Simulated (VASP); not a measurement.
# Si in VASP: a series of runs

Si is run at these levels: PBE; tasks: single point.

Everything below comes from runs of VASP 6.6.1. Logs are shortened: lines on timing, memory, paths and dates and some standing lists are left out, and cuts for length are marked.

## (1) The cell of the first run

The cell holds a slab with vacuum, 2 atoms: a = 3.813 Å, b = 3.813 Å, c = 28.000 Å, α = 90.00°, β = 90.00°, γ = 120.00°.

## (2) Single point, PBE

File INCAR:

```
PREC = Accurate
ENCUT = 520
EDIFF = 1E-6
ISMEAR = 0
SIGMA = 0.1
LREAL = False
LASPH = True
NELM = 80
ALGO = Normal
ISIF = 2
LWAVE = False
LCHARG = True
LDIPOL = True
IDIPOL = 3
DIPOL = 0.5 0.5 0.500
GGA = PE
LELF = True
LVHAR = True
LVACPOTAV = True
NBANDS = 11
```

File KPOINTS:

```
Automatic mesh
0
Gamma
  15 15 1
```

File POSCAR:

```
Si
1.0
    3.8130000000      0.0000000000      0.0000000000
   -1.9065000000      3.3021548646      0.0000000000
    0.0000000000      0.0000000000     28.0000000000
Si
2
Direct
    0.3333333333      0.6666666667      0.5000000000
    0.6666666667      0.3333333333      0.5000000000
```

Potentials or basis: VASP PAW PBE potentials, release 64 (Si).

Command:

```sh
$ cat potpaw_PBE.64/Si/POTCAR > POTCAR
$ mpirun -np 1 vasp_std > vasp.out
```

OUTCAR:

```text
PREC = Accurate
   ENCUT = 520
   EDIFF = 1E-6
   ISMEAR = 0
   LREAL = False
   LASPH = True
   NELM = 80
   ISIF = 2
   GGA = PE

 ion  position               nearest neighbor table
   1  0.333  0.667  0.500-   2 2.20   2 2.20   2 2.20
   2  0.667  0.333  0.500-   1 2.20   1 2.20   1 2.20

  LATTYP: Found a hexagonal cell.
 ALAT       =     3.8130000000
 C/A-ratio  =     7.3432992394

  Lattice vectors:

 A1 = (   3.8130000000,   0.0000000000,   0.0000000000)
 A2 = (  -1.9065000000,   3.3021548646,   0.0000000000)
 A3 = (   0.0000000000,   0.0000000000,  28.0000000000)

Analysis of symmetry for initial positions (statically):
=====================================================================
 Subroutine PRICEL returns:
 Original cell was already a primitive cell.

 Routine SETGRP: Setting up the symmetry group for a
 hexagonal supercell.

 Subroutine GETGRP returns: Found 24 space group operations
 (whereof 24 operations were pure point group operations)
 out of a pool of 24 trial point group operations.

The static configuration has the point symmetry D_6h.

Analysis of symmetry for dynamics (positions and initial velocities):
=====================================================================
 Subroutine PRICEL returns:
 Original cell was already a primitive cell.

 Routine SETGRP: Setting up the symmetry group for a
 hexagonal supercell.

 Subroutine GETGRP returns: Found 24 space group operations
 (whereof 24 operations were pure point group operations)
 out of a pool of 24 trial point group operations.

The dynamic configuration has the point symmetry D_6h.

 Subroutine INISYM returns: Found 24 space group operations
 (whereof 24 operations are pure point group operations),
 and found     1 'primitive' translations

----------------------------------------------------------------------------------------

                                     Primitive cell

  volume of cell :     352.5513

  direct lattice vectors                    reciprocal lattice vectors
     3.813000000  0.000000000  0.000000000     0.262260687  0.151416278  0.000000000
    -1.906500000  3.302154865  0.000000000     0.000000000  0.302832557  0.000000000
     0.000000000  0.000000000 28.000000000     0.000000000  0.000000000  0.035714286

  length of vectors
     3.813000000  3.813000000 28.000000000     0.302832557  0.302832557  0.035714286

  position of ions in fractional coordinates (direct lattice)
     0.333333333  0.666666667  0.500000000
     0.666666667  0.333333333  0.500000000

[... 84 lines left out ...]
   POTIM  = 0.5000    time-step for ionic-motion
   TEBEG  =    0.0;   TEEND  =   0.0 temperature during run
   PSTRESS=    0.0 pullay stress
   NELECT =       8.0000    total number of electrons
   NUPDOWN=      -1.0000    fix difference up-down
   EMIN   =  10.00;   EMAX   =-10.00  energy-range for DOS
   EFERMI =   0.00;   METHOD = LEGACY
   ISMEAR =     0;   SIGMA  =   0.10  broadening in eV -4-tet -1-fermi 0-gaus
   EFERMI_NEDOS =   21; number of points for ismear=-14 and -15
   IALGO  =     38    algorithm
   IMIX   =      4    mixing-type and parameters
     AMIX     =   0.40;   BMIX     =  1.00
     AMIX_MAG =   1.60;   BMIX_MAG =  1.00
  volume/ion in A,a.u.               =     176.28      1189.57
  Fermi-wavevector in a.u.,A,eV,Ry     =   0.463480  0.875850  2.922714  0.214813
  Thomas-Fermi vector in A             =   1.451675
   LORBIT       =      0    0 simple, 1 ext, 2 COOP (PROOUT), +10 PAW based schemes
   GGA     = PE    functional components
   LHFCALC =     F    Hartree Fock is set to
   AEXX    =    0.0000 exact exchange contribution
   IVDW    =     0    specifies the selected vdW correction
   LEPSILON=     F    determine dielectric tensor
   LRPA    =     F    only Hartree local field effects (RPA)
 non-spin polarized calculation
 Gauss-broadening in eV      SIGMA  =   0.10
  energy-cutoff  :      520.00
  volume of cell :      352.55
 maximum number of plane-waves:      9555
   NGX = 15   NGY = 15   NGZ =105

 dipolmoment           0.000000      0.000000      0.000000 electrons x Angstroem

 number of electron       8.0000000 magnetization

 dipolmoment           0.000000      0.000000     -0.000000 electrons x Angstroem

 Free energy of the ion-electron system (eV)
  ---------------------------------------------------
  ext. energy  EPLUGINS =         0.00000000
  ---------------------------------------------------
  free energy    TOTEN  =        -9.47512384 eV

  energy without entropy =       -9.47412084  energy(sigma->0) =       -9.47462234

 E-fermi :  -3.3364     XC(G=0):  -1.5534

 val. band max:       -3.3363617947   @ k =   0.3333   0.3333   0.0000
 cond. band min:      -3.3363617901   @ k =   0.3333   0.3333   0.0000
 fundamental gap:      0.0000000046
 Fermi energy:        -3.3363617924

 k-point     1 :       0.0000    0.0000    0.0000
  band No.  band energies     occupation
      1     -14.9815      2.00000
      2      -6.6062      2.00000
      3      -5.0866      2.00000
      4      -5.0866      2.00000
      5      -1.3252      0.00000
      6      -0.6866      0.00000
      7      -0.6866      0.00000
      8      -0.3115      0.00000
      9       0.9597      0.00000
     10       1.2251      0.00000
     11       1.6443      0.00000
[... 309 lines left out ...]
 k-point    24 :       0.4000    0.2000    0.0000
  band No.  band energies     occupation
      1     -12.2853      2.00000
      2     -11.0804      2.00000
      3      -7.8503      2.00000
      4      -3.9942      2.00000
      5      -2.7830      0.00000
      6      -0.2253      0.00000
      7       1.3086      0.00000
      8       2.8301      0.00000
      9       3.1675      0.00000
     10       4.5042      0.00000
     11       4.7389      0.00000

 [... further k-points ...]
[... 5 lines left out ...]
  --------------------------------------------------------------------------------------
  -------------------------------------------------------------------------------------
  Total        2.4219492      2.4219492     -0.0036157      0.0000000      0.0000000      0.0000000
  in kB       11.0066039     11.0066039     -0.0164318      0.0000000      0.0000000      0.0000000
  external PRESSURE =       7.3322587 kB  Pullay stress =       0.0000000 kB

 VOLUME and BASIS-vectors are now :
 -----------------------------------------------------------------------------
  energy-cutoff  :      520.00
  volume of cell :      352.55
      direct lattice vectors                 reciprocal lattice vectors
     3.813000000  0.000000000  0.000000000     0.262260687  0.151416278  0.000000000
    -1.906500000  3.302154865  0.000000000     0.000000000  0.302832557  0.000000000
     0.000000000  0.000000000 28.000000000     0.000000000  0.000000000  0.035714286

 POSITION                                       TOTAL-FORCE (eV/Angst)
 -----------------------------------------------------------------------------------
     -0.00000      2.20144     14.00000         0.000000      0.000000      0.000000
      1.90650      1.10072     14.00000        -0.000000     -0.000000      0.000000
 -----------------------------------------------------------------------------------
    total drift:                               -0.000000     -0.000000     -0.000000

  FREE ENERGIE OF THE ION-ELECTRON SYSTEM (eV)
  ---------------------------------------------------
  free  energy   TOTEN  =        -9.4751238420 eV

  energy  without entropy=       -9.4741208383  energy(sigma->0) =       -9.47462234

 vacuum level on the upper side and lower side of the slab         1.222         1.222
```

stdout:

```text
POSCAR found type information on POSCAR Si
 POSCAR found :  1 types and       2 ions
 scaLAPACK will be used
 LDA part: xc-table for (Slater+PW92), standard interpolation
 POSCAR, INCAR and KPOINTS ok, starting setup
 FFT: planning ... GRIDC
 FFT: planning ... GRID_SOFT
 FFT: planning ... GRID
 WAVECAR not read
 entering main loop
 -----------------------------------------------------------------------------
|                                                                             |
|           W    W    AA    RRRRR   N    N  II  N    N   GGGG   !!!           |
|           W    W   A  A   R    R  NN   N  II  NN   N  G    G  !!!           |
|           W    W  A    A  R    R  N N  N  II  N N  N  G       !!!           |
|           W WW W  AAAAAA  RRRRR   N  N N  II  N  N N  G  GGG   !            |
|           WW  WW  A    A  R   R   N   NN  II  N   NN  G    G                |
|           W    W  A    A  R    R  N    N  II  N    N   GGGG   !!!           |
|                                                                             |
|     Did not find any points to average over, which means that no vacuum     |
|     field-free region was found. Please increase the size of  your cell     |
|     in the dimension of the dipole correction to obtain accurate            |
|     workfunction values.                                                    |
|                                                                             |
 -----------------------------------------------------------------------------
```

It took 84 s on 1 thread of AMD EPYC 9R45 (Zen 5), shared host; peak memory 0.4 GiB.

What came out:

```yaml
Free_energy: -9.4751 eV
Band_gap_on_the_k_mesh: zero (filled and empty bands touch)
```

## (3) Single point, PBE

This run uses another cell than the first one.

File INCAR:

```
SYSTEM = Si
  PREC = Accurate
  ENCUT = 520
  EDIFF = 1E-7
  ISMEAR = 0
  SIGMA = 0.1
  LREAL = .FALSE.
  LASPH = .TRUE.
  NELM = 80
  ALGO = Normal
  ISIF = 2
  LWAVE = .FALSE.
  LCHARG = .FALSE.
  LDIPOL = .TRUE.
  IDIPOL = 3
  DIPOL = 0.5 0.5 0.500
  GGA = PE
  NBANDS = 11
```

File KPOINTS:

```
Automatic mesh
0
G
  15 15 1
  0 0 0
```

File POSCAR:

```
Si
1.0
    3.8750000000      0.0000000000      0.0000000000
   -1.9375000000      3.3558484397      0.0000000000
    0.0000000000      0.0000000000     28.0000000000
Si
2
Direct
    0.3333333333      0.6666666667      0.5000000000
    0.6666666667      0.3333333333      0.5000000000
```

Potentials or basis: VASP PAW PBE potentials, release 64 (Si).

Command:

```sh
$ cat potpaw_PBE.64/Si/POTCAR > POTCAR
$ mpirun -np 1 vasp_std > vasp.out
```

It took 84 s on 1 thread of AMD EPYC 9R45 (Zen 5), shared host; peak memory 0.44 GiB.

It converged, with:

| Property | Result |
| --- | --- |
| Free energy | -9.5247 eV |
| Band gap on the k mesh | zero (filled and empty bands touch) |

Levels at points of the mesh, in eV from the Fermi level:
```
           k point  band 2  band 3  band 4  band 5  band 6  band 7
(0.00, 0.00, 0.00)   -3.14   -1.80   -1.80    1.52    2.58    2.58
```
